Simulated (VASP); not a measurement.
The system is CoSi2.

```
CELL_PARAMETERS angstrom
0.00000 2.67992 2.67992
2.67992 0.00000 2.67992
2.67992 2.67992 0.00000
ATOMIC_POSITIONS crystal
Co 0.00000 0.00000 0.00000
Si 0.25000 0.25000 0.25000
Si 0.75000 0.75000 0.75000
```

* Program: VASP 6.6.1
* Task: relaxation of cell and atoms
* Functional: PBE
* Dispersion: D3(BJ)
* Potentials or basis: VASP PAW PBE potentials, release 64 (Co, Si)
* Cutoff: 600 eV
* k mesh: 14 × 14 × 14
* Occupations: gaussian, width 0.1 eV
* Spin: no spin polarisation

At the start: pressure -5.9 GPa; volume 12.83 Å³/atom.

Task: How do energy, volume and symmetry change on relaxing?

Result: Over 3 steps the energy falls by 7.7 meV/atom and the volume is 12.42 Å³/atom (-3.2 %); space group Fm-3m (No. 225, to 0.1 Å) before and after.

The path:
| step | energy change (eV) | largest force (eV/Å) | pressure (GPa) | volume (Å³) |
| --- | --- | --- | --- | --- |
| 1 | 0.0000 | 0.0000 | -5.85 | 38.49 |
| 2 | 0.0074 | 0.0000 | 7.66 | 35.94 |
| 3 | -0.0232 | 0.0000 | -0.02 | 37.27 |

Final structure:
```xyz
3
Lattice="0.0000 2.6513 2.6513 2.6513 0.0000 2.6513 2.6513 2.6513 0.0000" Properties=species:S:1:pos:R:3 pbc="T T T"
Co    0.0000    0.0000    0.0000
Si    1.3256    1.3256    1.3256
Si    3.9769    3.9769    3.9769
```

Caveat: the run has no spin polarisation.

The PBE+D3(BJ) cell relaxation behind this (3 atoms in its input) needed 2.6 min of wall time on one MPI rank of Intel Xeon Platinum 8259CL (Skylake/Cascade Lake). Launch command: `mpirun -np 1 vasp_std > vasp.out`. The host was shared with other jobs, which can slow a run.
